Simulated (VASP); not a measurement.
# Cd (P6_3/mmc) in VASP: a series of runs

Runs on Cd. Level: PBE. Tasks: single point.

All numbers are computed with VASP 6.6.1; they aren't measurements. Logs are shortened: lines on timing, memory, paths and dates and some standing lists are left out, and cuts for length are marked.

### Step 1. The cell of the first run

The structure is hexagonal, space group P6_3/mmc (No. 194). Conventional cell: a = 3.001 Å, b = 3.001 Å, c = 5.926 Å, α = 90.00°, β = 90.00°, γ = 120.00°. Cd (site symmetry -6m2) has 12 Cd at 3.00 to 3.43 Å within 4.0 Å.

### Step 2. Single point, PBE

Input file INCAR:

```
SYSTEM = Cd
PREC = Accurate
ENCUT = 520
EDIFF = 1E-7
ISMEAR = 0
SIGMA = 0.6
LREAL = .FALSE.
LASPH = .TRUE.
NELM = 80
ALGO = Normal
ISIF = 2
LWAVE = .FALSE.
LCHARG = .FALSE.
GGA = PE
NBANDS = 19
```

Input file KPOINTS:

```
regular mesh
0
G
  12 12 6
  0 0 0
```

Input file POSCAR:

```
Cd
1.0
    3.0007103730      0.0000000000      0.0000000000
   -1.5003551865      2.5986914124      0.0000000000
    0.0000000000      0.0000000000      5.9261569577
Cd
2
Direct
    0.3333333333      0.6666666667      0.2500000000
    0.6666666667      0.3333333333      0.7500000000
```

Potentials or basis: VASP PAW PBE potentials, release 64 (Cd).

Started as:

```sh
> cat potpaw_PBE.64/Cd/POTCAR > POTCAR
> mpirun -np 1 vasp_std > vasp.out
```

OUTCAR:

```text
SYSTEM = Cd
   PREC = Accurate
   ENCUT = 520
   EDIFF = 1E-7
   ISMEAR = 0
   LREAL = .FALSE.
   LASPH = .TRUE.
   NELM = 80
   ISIF = 2
   GGA = PE

 ion  position               nearest neighbor table
   1  0.333  0.667  0.250-   2 3.43   2 3.43   2 3.43   2 3.43   2 3.43   2 3.43
   2  0.667  0.333  0.750-   1 3.43   1 3.43   1 3.43   1 3.43   1 3.43   1 3.43

  LATTYP: Found a hexagonal cell.
 ALAT       =     3.0007103730
 C/A-ratio  =     1.9749180098

  Lattice vectors:

 A1 = (   3.0007103730,   0.0000000000,   0.0000000000)
 A2 = (  -1.5003551865,   2.5986914124,   0.0000000000)
 A3 = (   0.0000000000,   0.0000000000,   5.9261569577)

Analysis of symmetry for initial positions (statically):
=====================================================================
 Subroutine PRICEL returns:
 Original cell was already a primitive cell.

 Routine SETGRP: Setting up the symmetry group for a
 hexagonal supercell.

 Subroutine GETGRP returns: Found 24 space group operations
 (whereof 12 operations were pure point group operations)
 out of a pool of 24 trial point group operations.

The static configuration has the point symmetry D_3d.
 The point group associated with its full space group is D_6h.

Analysis of symmetry for dynamics (positions and initial velocities):
=====================================================================
 Subroutine PRICEL returns:
 Original cell was already a primitive cell.

 Routine SETGRP: Setting up the symmetry group for a
 hexagonal supercell.

 Subroutine GETGRP returns: Found 24 space group operations
 (whereof 12 operations were pure point group operations)
 out of a pool of 24 trial point group operations.

The dynamic configuration has the point symmetry D_3d.
 The point group associated with its full space group is D_6h.

 Subroutine INISYM returns: Found 24 space group operations
 (whereof 12 operations are pure point group operations),
 and found     1 'primitive' translations

----------------------------------------------------------------------------------------

                                     Primitive cell

  volume of cell :      46.2117

  direct lattice vectors                    reciprocal lattice vectors
     3.000710373  0.000000000  0.000000000     0.333254422  0.192404530  0.000000000
    -1.500355186  2.598691412  0.000000000     0.000000000  0.384809060  0.000000000
     0.000000000  0.000000000  5.926156958     0.000000000  0.000000000  0.168743421

  length of vectors
     3.000710373  3.000710373  5.926156958     0.384809060  0.384809060  0.168743421

  position of ions in fractional coordinates (direct lattice)
     0.333333333  0.666666667  0.250000000
     0.666666667  0.333333333  0.750000000

  ion indices of the primitive-cell ions
   primitive index   ion index
                 1           1
                 2           2

----------------------------------------------------------------------------------------

 KPOINTS: regular mesh

Automatic generation of k-mesh.
 Grid dimensions read from file:
 generate k-points for:   12   12    6

 Generating k-lattice:

  Cartesian coordinates                     Fractional coordinates (reciprocal lattice)
     0.027771202  0.016033711  0.000000000     0.083333333  0.000000000  0.000000000
     0.000000000  0.032067422  0.000000000     0.000000000  0.083333333  0.000000000
     0.000000000  0.000000000  0.028123904     0.000000000  0.000000000  0.166666667

  Length of vectors
     0.032067422  0.032067422  0.028123904

  Shift w.r.t. Gamma in fractional coordinates (k-lattice)
     0.000000000  0.000000000  0.000000000

 Subroutine IBZKPT returns following result:
 ===========================================

 Found     76 irreducible k-points:

 Following reciprocal coordinates:
            Coordinates               Weight
  0.000000  0.000000  0.000000      1.000000
  0.083333 -0.000000  0.000000      6.000000
  0.166667  0.000000  0.000000      6.000000
  0.250000  0.000000  0.000000      6.000000
  0.333333  0.000000  0.000000      6.000000
  0.416667  0.000000  0.000000      6.000000
[... 16 lines left out ...]
  0.250000  0.000000  0.166667     12.000000
  0.333333  0.000000  0.166667     12.000000
 [... further k-points ...]
   k-points           NKPTS =     76   k-points in BZ     NKDIM =     76   number of bands    NBANDS=     19
   number of dos      NEDOS =    301   number of ions     NIONS =      2
   total plane-waves  NPLWV =  27648
   dimension x,y,z NGX =    24 NGY =   24 NGZ =   48
   dimension x,y,z NGXF=    48 NGYF=   48 NGZF=   96
   ions per type =               2
   NGX,Y,Z   is equivalent  to a cutoff of  13.30, 13.30, 13.47 a.u.
   NGXF,Y,Z  is equivalent  to a cutoff of  26.59, 26.59, 26.93 a.u.
 SYSTEM =  Cd
   PREC   = accura    normal or accurate (medium, high low for compatibility)
   ISTART =      0    job   : 0-new  1-cont  2-samecut
   ICHARG =      2    charge: 1-file 2-atom 10-const
   ISPIN  =      1    spin polarized calculation?
   LNONCOLLINEAR =      F non collinear calculations
   LSORBIT =      F    spin-orbit coupling
   LASPH  =      T    aspherical Exc in radial PAW
   ENCUT  =  520.0 eV  38.22 Ry    6.18 a.u.   5.58  5.58 11.02*2*pi/ulx,y,z
   NELM   =     80;   NELMIN=  2; NELMDL= -5     # of ELM steps
   EDIFF  = 0.1E-06   stopping-criterion for ELM
   LREAL  =      F    real-space projection
   EDIFFG = 0.1E-05   stopping-criterion for IOM
   NSW    =      0    number of steps for IOM
   IBRION =     -1    ionic relax: 0-MD 1-quasi-New 2-CG
   NFREE  =      0    steps in history (QN), initial steepest desc. (CG)
   ISIF   =      2    stress and relaxation
   ISYM   =      2    0-nonsym 1-usesym 2-fastsym
   POTIM  = 0.5000    time-step for ionic-motion
   TEBEG  =    0.0;   TEEND  =   0.0 temperature during run
   PSTRESS=    0.0 pullay stress
   NELECT =      24.0000    total number of electrons
   NUPDOWN=      -1.0000    fix difference up-down
   EMIN   =  10.00;   EMAX   =-10.00  energy-range for DOS
   EFERMI =   0.00;   METHOD = LEGACY
   ISMEAR =     0;   SIGMA  =   0.60  broadening in eV -4-tet -1-fermi 0-gaus
   EFERMI_NEDOS =   21; number of points for ismear=-14 and -15
   IALGO  =     38    algorithm
   IMIX   =      4    mixing-type and parameters
     AMIX     =   0.40;   BMIX     =  1.00
     AMIX_MAG =   1.60;   BMIX_MAG =  1.00
  volume/ion in A,a.u.               =      23.11       155.93
  Fermi-wavevector in a.u.,A,eV,Ry     =   1.315915  2.486719 23.560298  1.731633
  Thomas-Fermi vector in A             =   2.446064
   LORBIT       =      0    0 simple, 1 ext, 2 COOP (PROOUT), +10 PAW based schemes
   GGA     = PE    functional components
   LHFCALC =     F    Hartree Fock is set to
   AEXX    =    0.0000 exact exchange contribution
   IVDW    =     0    specifies the selected vdW correction
   LEPSILON=     F    determine dielectric tensor
   LRPA    =     F    only Hartree local field effects (RPA)
 non-spin polarized calculation
 Gauss-broadening in eV      SIGMA  =   0.60
  energy-cutoff  :      520.00
  volume of cell :       46.21
 maximum number of plane-waves:      1271
 NGX is ok and might be reduce to    24

 number of electron      24.0000002 magnetization

 Free energy of the ion-electron system (eV)
  ---------------------------------------------------
  ext. energy  EPLUGINS =         0.00000000
  ---------------------------------------------------
  free energy    TOTEN  =        -1.54690931 eV

  energy without entropy =       -1.44580608  energy(sigma->0) =       -1.49635769

 E-fermi :   2.5006     XC(G=0): -10.6628

 val. band max:        2.4450699330   @ k =   0.1667   0.0833   0.1667
 cond. band min:       2.5858075719   @ k =   0.5000   0.0000   0.5000
 fundamental gap:      0.1407376389
 Fermi energy:         2.5005925205

 k-point     1 :       0.0000    0.0000    0.0000
  band No.  band energies     occupation
      1      -7.1903      2.00000
      2      -7.0165      2.00000
      3      -6.6308      2.00000
      4      -6.6308      2.00000
      5      -6.5968      2.00000
      6      -6.5968      2.00000
[... 11 lines left out ...]
     18      17.4203      0.00000
     19      18.1594      0.00000

 k-point     2 :       0.0833   -0.0000    0.0000
  band No.  band energies     occupation
      1      -7.1225      2.00000
      2      -6.9559      2.00000
      3      -6.6548      2.00000
      4      -6.6193      2.00000
      5      -6.5700      2.00000
      6      -6.5376      2.00000
[... 11 lines left out ...]
     18      16.7572      0.00000
     19      18.4639      0.00000

 k-point     3 :       0.1667    0.0000    0.0000
  band No.  band energies     occupation
      1      -7.0135      2.00000
      2      -6.8579      2.00000
      3      -6.7028      2.00000
      4      -6.5978      2.00000
      5      -6.4003      2.00000
      6      -6.3723      2.00000
[... 11 lines left out ...]
     18      16.1341      0.00000
     19      16.3913      0.00000

 k-point     4 :       0.2500    0.0000    0.0000
  band No.  band energies     occupation
      1      -7.0750      2.00000
      2      -6.9214      2.00000
      3      -6.5824      2.00000
      4      -6.5530      2.00000
      5      -6.4105      2.00000
      6      -6.3316      2.00000
[... 11 lines left out ...]
     18      14.4262      0.00000
     19      15.7461      0.00000

 k-point     5 :       0.3333    0.0000    0.0000
  band No.  band energies     occupation
      1      -7.2017      2.00000
      2      -7.0560      2.00000
      3      -6.7697      2.00000
      4      -6.4718      2.00000
      5      -6.4168      2.00000
      6      -6.2826      2.00000
[... 11 lines left out ...]
     18      15.2695      0.00000
     19      15.4326      0.00000

 k-point     6 :       0.4167    0.0000    0.0000
  band No.  band energies     occupation
      1      -7.3017      2.00000
      2      -7.1580      2.00000
      3      -6.9133      2.00000
      4      -6.5697      2.00000
      5      -6.3224      2.00000
      6      -6.3022      2.00000
[... 11 lines left out ...]
     18      15.1302      0.00000
     19      15.2438      0.00000

 k-point     7 :       0.5000    0.0000    0.0000
  band No.  band energies     occupation
      1      -7.3388      2.00000
      2      -7.1953      2.00000
      3      -6.9630      2.00000
      4      -6.6048      2.00000
      5      -6.3367      2.00000
      6      -6.2606      2.00000
[... 11 lines left out ...]
     18      14.8495      0.00000
     19      15.1812      0.00000

 k-point     8 :       0.0833    0.0833    0.0000
  band No.  band energies     occupation
      1      -7.0113      2.00000
      2      -6.8694      2.00000
      3      -6.6949      2.00000
      4      -6.6604      2.00000
      5      -6.4390      2.00000
      6      -6.4345      2.00000
[... 256 lines left out ...]
 k-point    20 :       0.0000    0.0000    0.1667
  band No.  band energies     occupation
      1      -7.1786      2.00000
      2      -7.0279      2.00000
      3      -6.6306      2.00000
      4      -6.6306      2.00000
      5      -6.6009      2.00000
      6      -6.6009      2.00000
[... 11 lines left out ...]
     18      17.5274      0.00000
     19      18.0086      0.00000

 k-point    21 :       0.0833   -0.0000    0.1667
  band No.  band energies     occupation
      1      -7.1109      2.00000
      2      -6.9659      2.00000
      3      -6.6550      2.00000
      4      -6.6239      2.00000
      5      -6.5702      2.00000
      6      -6.5417      2.00000
[... 11 lines left out ...]
     18      17.2196      0.00000
     19      17.7753      0.00000

 k-point    22 :       0.1667    0.0000    0.1667
  band No.  band energies     occupation
      1      -7.0029      2.00000
      2      -6.8675      2.00000
      3      -6.6982      2.00000
      4      -6.6132      2.00000
      5      -6.4021      2.00000
      6      -6.3769      2.00000
[... 11 lines left out ...]
     18      16.2889      0.00000
     19      17.3410      0.00000

 k-point    23 :       0.2500    0.0000    0.1667
  band No.  band energies     occupation
      1      -7.0646      2.00000
      2      -6.9311      2.00000
      3      -6.6504      2.00000
      4      -6.4914      2.00000
      5      -6.4581      2.00000
      6      -6.2777      2.00000
[... 11 lines left out ...]
     18      15.1259      0.00000
     19      15.8367      0.00000

 k-point    24 :       0.3333    0.0000    0.1667
  band No.  band energies     occupation
      1      -7.1909      2.00000
      2      -7.0655      2.00000
      3      -6.7919      2.00000
      4      -6.5551      2.00000
      5      -6.3481      2.00000
      6      -6.2637      2.00000
[... 11 lines left out ...]
     18      14.0236      0.00000
     19      15.3929      0.00000

 [... further k-points ...]

------------------------ aborting loop because EDIFF is reached ----------------------------------------

  FORCE on cell =-STRESS in cart. coord.  units (eV):
  Direction    XX          YY          ZZ          XY          YZ          ZX
  --------------------------------------------------------------------------------------
  -------------------------------------------------------------------------------------
  Total        0.2793146      0.2793146     -0.0422640     -0.0000000     -0.0000000     -0.0000000
  in kB        9.6839429      9.6839429     -1.4653102     -0.0000000     -0.0000000     -0.0000000
  external PRESSURE =       5.9675252 kB  Pullay stress =       0.0000000 kB

 VOLUME and BASIS-vectors are now :
 -----------------------------------------------------------------------------
  energy-cutoff  :      520.00
  volume of cell :       46.21
      direct lattice vectors                 reciprocal lattice vectors
     3.000710373  0.000000000  0.000000000     0.333254422  0.192404530  0.000000000
    -1.500355186  2.598691412  0.000000000     0.000000000  0.384809060  0.000000000
     0.000000000  0.000000000  5.926156958     0.000000000  0.000000000  0.168743421

 POSITION                                       TOTAL-FORCE (eV/Angst)
 -----------------------------------------------------------------------------------
     -0.00000      1.73246      1.48154        -0.000000     -0.000000      0.000000
      1.50036      0.86623      4.44462         0.000000      0.000000      0.000000
 -----------------------------------------------------------------------------------
    total drift:                               -0.000000      0.000000     -0.000000

  FREE ENERGIE OF THE ION-ELECTRON SYSTEM (eV)
  ---------------------------------------------------
  free  energy   TOTEN  =        -1.5469093070 eV

  energy  without entropy=       -1.4458060813  energy(sigma->0) =       -1.49635769
```

Run time: 39 s. Hardware: 1 thread of Intel Xeon Platinum 8259CL at 2.50GHz (Skylake/Cascade Lake), shared host; peak memory 0.2 GiB.

What came out:

```yaml
Free_energy: -1.5469 eV
Pressure: 0.6 GPa
Band_gap_on_the_k_mesh: zero (bands 12 and 13 overlap by 4.11 eV)
```

Stress tensor (GPa, compression positive):
```
 0.97  0.00  0.00
 0.00  0.97  0.00
 0.00  0.00 -0.15
```

Caveat: so wide a smearing shifts energies and pressures.

(Continued in part 2 of 2.)

The gap in the log of VASP goes by the Fermi energy; the results here count the filled bands.